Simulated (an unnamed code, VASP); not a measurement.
# One calculation of Ge, two programs

Contents of INCAR:

```
ALGO = Normal
EDIFF = 1E-7
ENCUT = 520
GGA = PE
ISIF = 2
ISMEAR = 0
LASPH = T
LCHARG = T
LELF = T
LREAL = F
LVHAR = T
LWAVE = F
NBANDS = 66
NELM = 100
PREC = Accurate
SIGMA = 0.1
```

File KPOINTS:

```
k-points
0
Gamma
  4 4 4
```

The input POSCAR:

```
Ge
1.0
    3.4108931000     -7.0673263000      0.0000000000
    3.4108931000      7.0673263000      0.0000000000
    0.0000000000      0.0000000000      4.0688432000
Ge
8
Direct
    0.1484630000      0.4838690000      0.0000000000
    0.8515370000      0.5161310000      0.0000000000
    0.5161310000      0.8515370000      0.0000000000
    0.4838690000      0.1484630000      0.0000000000
    0.9044290000      0.7266350000      0.5000000000
    0.0955710000      0.2733650000      0.5000000000
    0.2733650000      0.0955710000      0.5000000000
    0.7266350000      0.9044290000      0.5000000000
```

Input for the unnamed code:

```yaml
crystal:
  lattice:
    - [3.4108931, -7.0673263, 0.0]
    - [3.4108931, 7.0673263, 0.0]
    - [0.0, 0.0, 4.0688432]
  atoms:
    - { symbol: Ge, position: [0.148463, 0.483869, 0.0] }
    - { symbol: Ge, position: [0.851537, 0.516131, 0.0] }
    - { symbol: Ge, position: [0.516131, 0.851537, 0.0] }
    - { symbol: Ge, position: [0.483869, 0.148463, 0.0] }
    - { symbol: Ge, position: [0.904429, 0.726635, 0.5] }
    - { symbol: Ge, position: [0.095571, 0.273365, 0.5] }
    - { symbol: Ge, position: [0.273365, 0.095571, 0.5] }
    - { symbol: Ge, position: [0.726635, 0.904429, 0.5] }
basis:
  ecutwfc: 420
kpoints:
  mp_grid: { grid: [4, 4, 4] }
hamiltonian:
  xc: pbe
scf:
  occupations: { method: gaussian, width: 0.1 }
  lower_state_search: "off"
output:
  forces: true
  stress: true
  eigenvalues: true
```

Alike in both runs: task single point; functional PBE; k mesh 4 × 4 × 4; occupations gaussian, width 0.1 eV; no spin polarisation.

|  | VASP | unnamed code |
| --- | --- | --- |
| version | VASP 6.6.1 | unnamed code |
| potentials or method | VASP PAW PBE potentials, release 64 (Ge_d) | scalar-relativistic, plane waves, PAW |
| plane-wave cutoff (eV) | 520 | 420 |
| valence electrons in the cell | 112 | 112 |

```tsv
	VASP	unnamed code	unnamed code less VASP
gap on the k mesh at the Fermi level (eV)	0.01	0.01	-0.001
least direct gap on the mesh (eV)	0.01	0.01	-0.001
pressure (GPa)	0.1	0.2	+0.06
traceless stress, the component that is largest in VASP (GPa)	0.75	0.75	+0.001
rms of the force components (eV/Å)	0.015	0.015	-0.0003
```

Atom by atom the forces differ by 0.001 eV/Å (rms over components).

Time and hardware:

- unnamed code: 4.2 s of wall time on 4 threads of an Arm Neoverse V2, started by `dft run input.yaml --threads 4 --pin off --max-ram 8192MiB --backend cpu --events-out ev --progress --plain --runs-dir out`.

Each run was timed once on a shared host, so it is rough. A time includes anything else that the run computed. The unnamed code was a development build. These times show the scale of the cost.
